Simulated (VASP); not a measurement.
**Hg: relaxation of cell and atoms with PBE+D3(BJ)**

Crystal: Hg.

```xyz
1
Lattice="2.1071 1.2165 1.9192 -2.1071 1.2165 1.9192 0.0000 -2.4331 1.9192" Properties=species:S:1:pos:R:3 pbc="T T T"
Hg    0.0000    0.0000    0.0000
```

```yaml
Program: VASP 6.6.1
Task: relaxation of cell and atoms
Functional: PBE
Dispersion: D3(BJ)
Potentials_or_basis: VASP PAW PBE potentials, release 64 (Hg_sv_GW)
Cutoff: 550 eV
k_mesh: 12 × 12 × 12
Occupations: gaussian, width 0.1 eV
Spin: no spin polarisation
Dipole_correction: no
Further_INCAR_settings: ALGO = Normal; EDIFF = 1e-07; IBRION = 2; EDIFFG = -0.005; NSW = 70; ISIF = 3
```

```json
{"Relaxed volume": "26.56 Å³/atom", "Relaxed cell": "a = 3.005 Å, b = 3.005 Å, c = 3.005 Å, α = 82.84°, β = 82.84°, γ = 82.84°", "Space group after relaxing (to 0.1 Å)": "R-3m (No. 166)", "Energy gained by relaxing": "21.6 meV/atom", "Ionic steps": "14", "Pressure after relaxing": "0.0 GPa", "Band gap on the k mesh": "zero (bands 10 and 11 overlap by 4.41 eV)", "Dispersion energy per atom": "-0.398 eV"}
```

The path:
```tsv
step	energy change (eV)	largest force (eV/Å)	pressure (GPa)	volume (Å³)
1	0.0000	0.0000	-2.24	29.52
2	-0.0173	0.0000	-0.91	27.79
3	-0.0202	0.0000	-0.14	26.92
4	-0.0202	0.0000	0.03	26.76
5	-0.0202	0.0000	-0.03	26.82
6	-0.0203	0.0000	-0.07	26.81
7	-0.0206	0.0000	0.01	26.80
8	-0.0211	0.0000	0.01	26.76
9	-0.0215	0.0000	-0.05	26.68
10	-0.0216	0.0000	-0.05	26.65
11	-0.0216	0.0000	-0.07	26.61
12	-0.0216	0.0000	-0.08	26.63
13	-0.0212	0.0000	0.39	26.24
14	-0.0216	0.0000	0.01	26.56
```

Final structure:
```yaml
crystal:
  lattice:
    - [1.98834, 1.14797, 1.93929]
    - [-1.98834, 1.14797, 1.93929]
    - [0.00000, -2.29593, 1.93929]
  atoms:
    - { symbol: Hg, position: [0.00000, 0.00000, 0.00000] }
```

Levels at points of the mesh, in eV from the Fermi level:
| k point | band 6 | band 7 | band 8 | band 9 | band 10 | band 11 | band 12 | band 13 | band 14 |
| --- | --- | --- | --- | --- | --- | --- | --- | --- | --- |
| (0.00, 0.00, 0.00) | -7.95 | -7.95 | -5.99 | -5.99 | -5.94 | 10.20 | 10.20 | 10.22 | 13.97 |
| (0.50, 0.00, 0.00) | -7.75 | -6.56 | -6.42 | -5.93 | -2.72 | -1.73 | 12.52 | 12.55 | 15.75 |
| (0.50, 0.50, 0.00) | -7.64 | -6.42 | -6.40 | -5.34 | 0.63 | 0.71 | 2.48 | 7.74 | 13.89 |
| (0.50, 0.50, 0.50) | -7.39 | -7.39 | -5.33 | -5.33 | 2.68 | 3.93 | 5.92 | 5.92 | 9.02 |

Wall time 10 min on 1 thread of Intel(R) Xeon(R) Platinum 8375C CPU @ 2.90GHz (Ice Lake), with other jobs on the host, peak memory 0.26 GiB.

Caveat: spin-orbit coupling is left out, which moves the levels of the heavy elements.
